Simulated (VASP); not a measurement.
Here is a VASP 6.6.1 calculation.

The input INCAR:

```
SYSTEM = Pt
PREC = Accurate
ENCUT = 500
EDIFF = 1E-6
ISMEAR = 0
SIGMA = 0.1
LREAL = .False.
LASPH = .True.
NELM = 120
ALGO = Normal
ISIF = 2
LWAVE = .False.
LCHARG = .False.
GGA = PE
NBANDS = 11
GGA_COMPAT = .False.
```

KPOINTS

```
regular mesh
0
Gamma
  20 20 20
  0 0 0
```

POSCAR

```
Pt
1.0
    0.0000000000      1.7559428330      1.7559428330
    1.7559428330      0.0000000000      1.7559428330
    1.7559428330      1.7559428330      0.0000000000
Pt
1
Direct
    0.0000000000      0.0000000000      0.0000000000
```

Potentials or basis: VASP PAW PBE potentials, release 64 (Pt).

Command:

```console
$ cat potpaw_PBE.64/Pt/POTCAR > POTCAR
$ mpirun -np 1 vasp_std > vasp.out
```

(1) Estimate the band gap on the k mesh.

(2) What does it give for the pressure?

## Answers

(1) zero (bands 5 and 6 overlap by 4.01 eV).

(2) 241.5 GPa.

Caveat: the cell stands under pressure; spin-orbit coupling is left out, which moves the levels of the heavy elements.

Cost: the PBE single point behind this took 23 s on one MPI rank of Intel Xeon 8481C. The host was shared with other jobs, which can slow a run.
